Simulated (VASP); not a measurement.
A run of VASP 6.6.1 is set up as follows.

The input INCAR:

```
  PREC = Accurate
  ENCUT = 520
  EDIFF = 1E-6
  ISMEAR = -1
  SIGMA = 0.1
  LREAL = F
  LASPH = T
  NELM = 100
  ALGO = Normal
  ISIF = 2
  LWAVE = F
  LCHARG = F
  GGA = PE
  NBANDS = 99
  LUSENCCL = F
```

The input KPOINTS:

```
Automatic mesh
0
Gamma
  4 4 3
  0 0.5 0.5
```

File POSCAR:

```
ZrMn6SnGe5
1.0
    2.5135190000      4.3469160000     -0.0287680000
   -2.4533640000      4.3121850000     -0.0211740000
   -0.0119680000     -0.0454430000      7.9119540000
Mn Sn Ge Zr
6 1 5 1
Direct
    0.4791810000      0.5020480000      0.2435830000
    0.4902660000      0.0026860000      0.2566570000
    0.0002670000      0.5055310000      0.2637500000
    0.0124130000      0.4996730000      0.7480150000
    0.4614980000      0.0276040000      0.7460220000
    0.4760090000      0.5036730000      0.7422870000
    0.3355890000      0.3557190000      0.5018350000
    0.6673830000      0.6765860000      0.4983250000
    0.9983410000      0.0031520000      0.1694580000
    0.0204380000      0.0075740000      0.8435970000
    0.3378980000      0.3389820000      0.0009350000
    0.6262900000      0.6821290000      0.9940900000
    0.0197010000      0.9842290000      0.5143370000
```

Potentials or basis: VASP PAW PBE potentials, release 64 (Mn_pv, Sn_d, Ge_d, Zr_sv).

The run is started by

```bash
$ cat potpaw_PBE.64/Mn_pv/POTCAR potpaw_PBE.64/Sn_d/POTCAR potpaw_PBE.64/Ge_d/POTCAR potpaw_PBE.64/Zr_sv/POTCAR > POTCAR
$ mpirun -np 1 vasp_std > vasp.out
```

**Question.** Predict the pressure.

**Answer.** 22.4 GPa.

**Question.** Estimate the largest force.

**Answer.** 4.394 eV/Å.

**Question.** Estimate the band gap on the k mesh.

**Answer.** Zero (band 87 reaches 11.10 eV, above the bottom of band 88 at 10.79 eV).

Stress tensor (GPa, compression positive):
```
17.89 -1.76  0.97
-1.76 18.80  2.73
 0.97  2.73 30.42
```

Caveat: the k points lie up to 0.37 Å⁻¹ apart; spin-orbit coupling is left out, which moves the levels of the heavy elements. Spin polarisation is off, so any magnetic state and its effect on volume and gap are missing.

Timing: the PBE single point behind this (13 atoms in its input) took 7 min of wall time on one NVIDIA H100 GPU, with one MPI rank of AMD EPYC 7R13 (Zen 3). The host and GPU were shared, so the time is rough.
